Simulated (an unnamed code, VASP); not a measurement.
## Li4NbO4 in VASP and in the unnamed code

Contents of INCAR:

```
SYSTEM = Li4NbO4
ALGO     = Normal         ! electronic algorithm
EDIFF    = 1E-6           ! SCF threshold, eV
ENCUT    = 520            ! plane-wave cutoff, eV
GGA      = PS             ! functional
ISIF     = 2              ! what is computed and relaxed
ISMEAR   = 0              ! smearing method
LASPH    = .TRUE.         ! aspherical terms in the spheres
LCHARG   = .FALSE.        ! write CHGCAR
LREAL    = .FALSE.        ! projectors in reciprocal space
LWAVE    = .FALSE.        ! write WAVECAR
NBANDS   = 34             ! bands
NELM     = 60             ! most SCF steps
PREC     = Accurate       ! precision mode
SIGMA    = 0.05           ! smearing width, eV
```

KPOINTS

```
k-points
0
G
  10 10 10
  0 0 0
```

POSCAR

```
Li4NbO4
1.0
   -3.8119495391      3.8119495391      1.6301049253
    3.8119495391     -3.8119495391      1.6301049253
    3.8119495391      3.8119495391     -1.6301049253
Li Nb O
4 1 4
Direct
    0.2810325606      0.1042055979      0.3852381585
    0.8426719780      0.3341549847      0.1768269627
    0.1573280220      0.6658450153      0.8231730373
    0.6658450153      0.8426719780      0.5085169933
    0.0000000000      0.0000000000      0.0000000000
    0.7589255465      0.0797104317      0.8386359782
    0.9202895683      0.7589255465      0.6792151148
    0.0797104317      0.2410744535      0.3207848852
    0.2410744535      0.9202895683      0.1613640218
```

Input for the unnamed code:

```yaml
crystal:
  lattice:
    - [-3.8119495391, 3.8119495391, 1.6301049253]
    - [3.8119495391, -3.8119495391, 1.6301049253]
    - [3.8119495391, 3.8119495391, -1.6301049253]
  atoms:
    - { symbol: Li, position: [0.2810325606, 0.1042055979, 0.3852381585] }
    - { symbol: Li, position: [0.842671978, 0.3341549847, 0.1768269627] }
    - { symbol: Li, position: [0.157328022, 0.6658450153, 0.8231730373] }
    - { symbol: Li, position: [0.6658450153, 0.842671978, 0.5085169933] }
    - { symbol: Nb, position: [0.0, 0.0, 0.0] }
    - { symbol: O, position: [0.7589255465, 0.0797104317, 0.8386359782] }
    - { symbol: O, position: [0.9202895683, 0.7589255465, 0.6792151148] }
    - { symbol: O, position: [0.0797104317, 0.2410744535, 0.3207848852] }
    - { symbol: O, position: [0.2410744535, 0.9202895683, 0.1613640218] }
basis:
  ecutwfc: 420
kpoints:
  mp_grid: { grid: [10, 10, 10] }
hamiltonian:
  xc: pbesol
  pseudopotentials: { kind: paw, paw: { folder: soft_1 } }
scf:
  occupations: { method: gaussian, width: 0.05 }
output:
  forces: true
  stress: true
  eigenvalues: true
```

Alike in both runs: task single point; functional PBEsol; k mesh 10 × 10 × 10; occupations gaussian, width 0.05 eV; no spin polarisation.

|  | VASP | unnamed code |
| --- | --- | --- |
| version | VASP 6.6.1 | unnamed code |
| potentials or method | VASP PAW PBE potentials, release 64 (Li_sv, Nb_sv, O) | scalar-relativistic, plane waves, PAW |
| plane-wave cutoff (eV) | 520 | 420 |
| valence electrons in the cell | 49 | 49 |

The unnamed code gave:

| Property | Result |
| --- | --- |
| rms of the force components (eV/Å) | 2.087 |

Q: Which values does VASP return?

A: rms of the force components (eV/Å): 2.166.

VASP's potentials were made for PBE, not for PBEsol, and the unnamed code warns of the same on its side. Atom by atom the forces differ by 0.087 eV/Å (rms over components).

Noted on VASP's run: the cutoff is under 1.25 times that of the potentials, so the pressure is a little rough.

Time and hardware:

- unnamed code: 19 s of wall time on 4 threads of an Arm Neoverse V2, started by `dft run input.yaml --threads 4 --pin off --max-ram 8192MiB --backend cpu --events-out ev --progress --plain --runs-dir out`.

Each time is that of a single run on a shared host, so it is rough. A run may also have computed things that aren't shown. The unnamed code was a development build.
